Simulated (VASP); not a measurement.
# AlZnPSe (an interface model) in VASP: single point with PBE

Aim: the single point of AlZnPSe (an interface model) with PBE.

All numbers are computed with VASP 6.6.1; they aren't measurements. Logs are shortened: lines on timing, memory, paths and dates and some standing lists are left out, and cuts for length are marked.

**1. The cell of the first run**

The cell holds layers of an interface, 16 atoms: a = 3.894 Å, b = 5.507 Å, c = 16.049 Å, α = 90.00°, β = 90.00°, γ = 90.00°.

**2. Single point, PBE**

The input, INCAR:

```
PREC     = Accurate       # precision mode
ENCUT    = 400            # plane-wave cutoff, eV
EDIFF    = 1E-6           # SCF threshold, eV
ISMEAR   = 0              # smearing method
SIGMA    = 0.03           # smearing width, eV
LREAL    = F              # projectors in reciprocal space
LASPH    = T              # aspherical terms in the spheres
NELM     = 120            # most SCF steps
ALGO     = Normal         # electronic algorithm
ISIF     = 2              # what is computed and relaxed
LWAVE    = F              # write WAVECAR
LCHARG   = F              # write CHGCAR
GGA      = PE             # functional
NBANDS   = 66             # bands
GGA_COMPAT= F
```

The input, KPOINTS:

```
regular mesh
0
Gamma
  6 6 2
```

The input, POSCAR:

```
AlZnPSe
1.0
    3.8940047163      0.0000000000      0.0000000000
    0.0000000000      5.5069542720      0.0000000000
    0.0000000000      0.0000000000     16.0485846506
Al P Zn Se
4 4 4 4
Direct
    0.0000000000      0.0000000000      0.0000000000
    0.5000000000      0.5000000000      0.1213169323
    0.0000000000      1.0000000000      0.2426401378
    0.5000000000      0.5000000000      0.3639570701
    0.5000000000      0.2500000000      0.0000000000
    0.0000000000      0.7500000000      0.1213169323
    0.5000000000      0.2500000000      0.2426401378
    0.0000000000      0.7500000000      0.3639570701
    0.0000000000      1.0000000000      0.4864445070
    0.5000000000      0.5000000000      0.6168027010
    0.0000000000      1.0000000000      0.7471608949
    0.5000000000      0.5000000000      0.8775125631
    0.5000000000      0.2500000000      0.4864445070
    0.0000000000      0.7500000000      0.6168027010
    0.5000000000      0.2500000000      0.7471608949
    0.0000000000      0.7500000000      0.8775125631
```

Potentials or basis: VASP PAW PBE potentials, release 64 (Al, P, Zn, Se).

Run with:

```console
> cat potpaw_PBE.64/Al/POTCAR potpaw_PBE.64/P/POTCAR potpaw_PBE.64/Zn/POTCAR potpaw_PBE.64/Se/POTCAR > POTCAR
> mpirun -np 1 vasp_std > vasp.out
```

OUTCAR:

```text
PREC = Accurate
   ENCUT = 400
   EDIFF = 1E-6
   ISMEAR = 0
   LREAL = F
   LASPH = T
   NELM = 120
   ISIF = 2
   GGA = PE

 ion  position               nearest neighbor table
   1  0.000  0.000  0.000-   6 2.38   5 2.38   5 2.38  16 2.40
   2  0.500  0.500  0.121-   5 2.38   6 2.38   6 2.38   7 2.38
   3  0.000  0.000  0.243-   8 2.38   7 2.38   7 2.38   6 2.38
   4  0.500  0.500  0.364-   7 2.38   8 2.38   8 2.38  13 2.40
   5  0.500  0.250  0.000-   2 2.38   1 2.38   1 2.38  12 2.40
   6  0.000  0.750  0.121-   1 2.38   2 2.38   2 2.38   3 2.38
[... 8 lines left out ...]
  15  0.500  0.250  0.747-  11 2.38  11 2.38  12 2.50  10 2.50
  16  0.000  0.750  0.878-  12 2.38  12 2.38   1 2.40  11 2.50

  LATTYP: Found a simple orthorhombic cell.
 ALAT       =     3.8940047163
 B/A-ratio  =     1.4142135599
 C/A-ratio  =     4.1213572709

  Lattice vectors:

 A1 = (   3.8940047163,   0.0000000000,   0.0000000000)
 A2 = (   0.0000000000,   5.5069542720,   0.0000000000)
 A3 = (   0.0000000000,   0.0000000000,  16.0485846506)

Analysis of symmetry for initial positions (statically):
=====================================================================
 Subroutine PRICEL returns:
 Original cell was already a primitive cell.

 Routine SETGRP: Setting up the symmetry group for a
 simple orthorhombic supercell.

 Subroutine GETGRP returns: Found  4 space group operations
 (whereof  2 operations were pure point group operations)
 out of a pool of  8 trial point group operations.

The static configuration has the point symmetry C_1h.
 The point group associated with its full space group is C_2v.

Analysis of symmetry for dynamics (positions and initial velocities):
=====================================================================
 Subroutine PRICEL returns:
 Original cell was already a primitive cell.

 Routine SETGRP: Setting up the symmetry group for a
 simple orthorhombic supercell.

 Subroutine GETGRP returns: Found  4 space group operations
 (whereof  2 operations were pure point group operations)
 out of a pool of  8 trial point group operations.

The dynamic configuration has the point symmetry C_1h.
 The point group associated with its full space group is C_2v.

 Subroutine INISYM returns: Found  4 space group operations
 (whereof  2 operations are pure point group operations),
 and found     1 'primitive' translations

----------------------------------------------------------------------------------------

                                     Primitive cell

  volume of cell :     344.1475

  direct lattice vectors                    reciprocal lattice vectors
     3.894004716  0.000000000  0.000000000     0.256805031  0.000000000  0.000000000
     0.000000000  5.506954272  0.000000000     0.000000000  0.181588579  0.000000000
     0.000000000  0.000000000 16.048584651     0.000000000  0.000000000  0.062310791

  length of vectors
     3.894004716  5.506954272 16.048584651     0.256805031  0.181588579  0.062310791

  position of ions in fractional coordinates (direct lattice)
     0.000000000  0.000000000  0.000000000
     0.500000000  0.500000000  0.121316932
     0.000000000  0.000000000  0.242640138
     0.500000000  0.500000000  0.363957070
     0.500000000  0.250000000  0.000000000
     0.000000000  0.750000000  0.121316932
[... 8 lines left out ...]
     0.500000000  0.250000000  0.747160895
     0.000000000  0.750000000  0.877512563

  ion indices of the primitive-cell ions
   primitive index   ion index
                 1           1
                 2           2
                 3           3
                 4           4
                 5           5
                 6           6
[... 8 lines left out ...]
                15          15
                16          16

----------------------------------------------------------------------------------------

 KPOINTS: regular mesh

Automatic generation of k-mesh.
 Grid dimensions read from file:
 generate k-points for:    6    6    2

 Generating k-lattice:

  Cartesian coordinates                     Fractional coordinates (reciprocal lattice)
     0.042800838  0.000000000  0.000000000     0.166666667  0.000000000  0.000000000
     0.000000000  0.030264763  0.000000000     0.000000000  0.166666667  0.000000000
     0.000000000  0.000000000  0.031155395     0.000000000  0.000000000  0.500000000

  Length of vectors
     0.042800838  0.030264763  0.031155395

  Shift w.r.t. Gamma in fractional coordinates (k-lattice)
     0.000000000  0.000000000  0.000000000

 Subroutine IBZKPT returns following result:
 ===========================================

 Found     32 irreducible k-points:

 Following reciprocal coordinates:
            Coordinates               Weight
  0.000000  0.000000  0.000000      1.000000
  0.166667  0.000000  0.000000      2.000000
  0.333333  0.000000  0.000000      2.000000
  0.500000  0.000000  0.000000      1.000000
  0.000000  0.166667  0.000000      2.000000
  0.166667  0.166667  0.000000      4.000000
[... 16 lines left out ...]
  0.333333  0.166667  0.500000      4.000000
  0.500000  0.166667  0.500000      2.000000
 [... further k-points ...]
   k-points           NKPTS =     32   k-points in BZ     NKDIM =     32   number of bands    NBANDS=     66
   number of dos      NEDOS =    301   number of ions     NIONS =     16
   total plane-waves  NPLWV = 108864
   dimension x,y,z NGX =    28 NGY =   36 NGZ =  108
   dimension x,y,z NGXF=    56 NGYF=   72 NGZF=  216
   ions per type =               4   4   4   4
   NGX,Y,Z   is equivalent  to a cutoff of  11.95, 10.87, 11.19 a.u.
   NGXF,Y,Z  is equivalent  to a cutoff of  23.91, 21.74, 22.38 a.u.
 SYSTEM =  unknown system
   PREC   = accura    normal or accurate (medium, high low for compatibility)
   ISTART =      0    job   : 0-new  1-cont  2-samecut
   ICHARG =      2    charge: 1-file 2-atom 10-const
   ISPIN  =      1    spin polarized calculation?
   LNONCOLLINEAR =      F non collinear calculations
   LSORBIT =      F    spin-orbit coupling
   LASPH  =      T    aspherical Exc in radial PAW
   ENCUT  =  400.0 eV  29.40 Ry    5.42 a.u.   6.35  8.98 26.17*2*pi/ulx,y,z
   NELM   =    120;   NELMIN=  2; NELMDL= -5     # of ELM steps
   EDIFF  = 0.1E-05   stopping-criterion for ELM
   LREAL  =      F    real-space projection
   EDIFFG = 0.1E-04   stopping-criterion for IOM
   NSW    =      0    number of steps for IOM
   IBRION =     -1    ionic relax: 0-MD 1-quasi-New 2-CG
   NFREE  =      0    steps in history (QN), initial steepest desc. (CG)
   ISIF   =      2    stress and relaxation
   ISYM   =      2    0-nonsym 1-usesym 2-fastsym
   POTIM  = 0.5000    time-step for ionic-motion
   TEBEG  =    0.0;   TEEND  =   0.0 temperature during run
   PSTRESS=    0.0 pullay stress
   NELECT =     104.0000    total number of electrons
   NUPDOWN=      -1.0000    fix difference up-down
   EMIN   =  10.00;   EMAX   =-10.00  energy-range for DOS
   EFERMI =   0.00;   METHOD = LEGACY
   ISMEAR =     0;   SIGMA  =   0.03  broadening in eV -4-tet -1-fermi 0-gaus
   EFERMI_NEDOS =   21; number of points for ismear=-14 and -15
   IALGO  =     38    algorithm
   IMIX   =      4    mixing-type and parameters
     AMIX     =   0.40;   BMIX     =  1.00
     AMIX_MAG =   1.60;   BMIX_MAG =  1.00
  volume/ion in A,a.u.               =      21.51       145.15
  Fermi-wavevector in a.u.,A,eV,Ry     =   1.098595  2.076044 16.421028  1.206912
  Thomas-Fermi vector in A             =   2.234975
   LORBIT       =      0    0 simple, 1 ext, 2 COOP (PROOUT), +10 PAW based schemes
   GGA     = PE    functional components
   LHFCALC =     F    Hartree Fock is set to
   AEXX    =    0.0000 exact exchange contribution
   IVDW    =     0    specifies the selected vdW correction
   LEPSILON=     F    determine dielectric tensor
   LRPA    =     F    only Hartree local field effects (RPA)
 non-spin polarized calculation
 Gauss-broadening in eV      SIGMA  =   0.03
  energy-cutoff  :      400.00
  volume of cell :      344.15
 maximum number of plane-waves:      6306
 NGX is ok and might be reduce to    28
   NGX = 13   NGY = 17   NGZ = 53

 number of electron     104.0000001 magnetization

 Free energy of the ion-electron system (eV)
  ---------------------------------------------------
  ext. energy  EPLUGINS =         0.00000000
  ---------------------------------------------------
  free energy    TOTEN  =       -65.11232975 eV

  energy without entropy =      -65.11232975  energy(sigma->0) =      -65.11232975

 E-fermi :   3.3733     XC(G=0):  -9.2855

 val. band max:        3.2068257576   @ k =   0.0000   0.0000   0.0000
 cond. band min:       5.0321475089   @ k =   0.0000   0.0000   0.0000
 fundamental gap:      1.8253217513
 Fermi energy:         3.3733267555

 k-point     1 :       0.0000    0.0000    0.0000
  band No.  band energies     occupation
      1     -10.4212      2.00000
      2     -10.2163      2.00000
      3      -9.7823      2.00000
      4      -9.4227      2.00000
      5      -7.8232      2.00000
      6      -7.0283      2.00000
[... 56 lines left out ...]
     63       7.9405      0.00000
     64       7.9929      0.00000

 k-point     2 :       0.1667    0.0000    0.0000
  band No.  band energies     occupation
      1     -10.2967      2.00000
      2     -10.1135      2.00000
      3      -9.7096      2.00000
      4      -9.3915      2.00000
      5      -7.6367      2.00000
      6      -6.8714      2.00000
[... 56 lines left out ...]
     63       7.8967      0.00000
     64       7.9639      0.00000

 k-point     3 :       0.3333    0.0000    0.0000
  band No.  band energies     occupation
      1      -9.9942      2.00000
      2      -9.8821      2.00000
      3      -9.5613      2.00000
      4      -9.3679      2.00000
      5      -7.1202      2.00000
      6      -6.4670      2.00000
[... 1396 lines left out ...]
     63       7.8576      0.00000
     64       8.2075      0.00000

 k-point    24 :       0.5000    0.1667    0.5000
  band No.  band energies     occupation
      1      -9.7628      2.00000
      2      -9.7584      2.00000
      3      -9.4468      2.00000
      4      -9.4443      2.00000
      5      -6.4213      2.00000
      6      -6.4210      2.00000
[... 56 lines left out ...]
     63       7.2571      0.00000
     64       7.2572      0.00000

 [... further k-points ...]

 [bands above 64 left out]

------------------------ aborting loop because EDIFF is reached ----------------------------------------

  FORCE on cell =-STRESS in cart. coord.  units (eV):
  Direction    XX          YY          ZZ          XY          YZ          ZX
  --------------------------------------------------------------------------------------
  -------------------------------------------------------------------------------------
  Total        8.8320567      5.3479485     -0.1270849      0.0000000      0.0000000      0.0000000
  in kB       41.1175995     24.8973496     -0.5916432      0.0000000      0.0000000      0.0000000
  external PRESSURE =      21.8077686 kB  Pullay stress =       0.0000000 kB

 VOLUME and BASIS-vectors are now :
 -----------------------------------------------------------------------------
  energy-cutoff  :      400.00
  volume of cell :      344.15
      direct lattice vectors                 reciprocal lattice vectors
     3.894004716  0.000000000  0.000000000     0.256805031  0.000000000  0.000000000
     0.000000000  5.506954272  0.000000000     0.000000000  0.181588579  0.000000000
     0.000000000  0.000000000 16.048584651     0.000000000  0.000000000  0.062310791

 POSITION                                       TOTAL-FORCE (eV/Angst)
 -----------------------------------------------------------------------------------
      0.00000      0.00000      0.00000         0.000000      0.612557      0.697594
      1.94700      2.75348      1.94697         0.000000     -0.041218     -0.030929
      0.00000      0.00000      3.89403         0.000000     -0.041218      0.030929
      1.94700      2.75348      5.84100         0.000000      0.612557     -0.697594
      1.94700      1.37674      0.00000         0.000000     -0.186766     -0.318565
      0.00000      4.13022      1.94697         0.000000     -0.105814     -0.144604
[... 8 lines left out ...]
      1.94700      1.37674     11.99087         0.000000      0.576904     -0.157802
      0.00000      4.13022     14.08283         0.000000      0.502416     -0.643335
 -----------------------------------------------------------------------------------
    total drift:                                0.000000     -0.000178     -0.073983

  FREE ENERGIE OF THE ION-ELECTRON SYSTEM (eV)
  ---------------------------------------------------
  free  energy   TOTEN  =       -65.1123297537 eV

  energy  without entropy=      -65.1123297537  energy(sigma->0) =      -65.11232975
```

It took 13 min on 1 thread of AMD EPYC 7R43 (Zen 3), shared host; peak memory 0.53 GiB.

Results:

- Free energy: -65.1123 eV
- Pressure: 2.2 GPa
- Largest force: 1.036 eV/Å
- Band gap on the k mesh: 1.83 eV

Forces on the atoms (eV/Å):
```
Al   0.000  0.613  0.698
Al   0.000 -0.041 -0.031
Al   0.000 -0.041  0.031
Al   0.000  0.613 -0.698
P    0.000 -0.187 -0.319
P    0.000 -0.106 -0.145
P    0.000 -0.106  0.145
P    0.000 -0.187  0.319
Zn   0.000 -0.941 -0.434
Zn   0.000 -0.417  0.062
Zn   0.000 -0.417 -0.062
Zn   0.000 -0.941  0.434
Se   0.000  0.502  0.643
Se   0.000  0.577  0.158
Se   0.000  0.577 -0.158
Se   0.000  0.502 -0.643
```
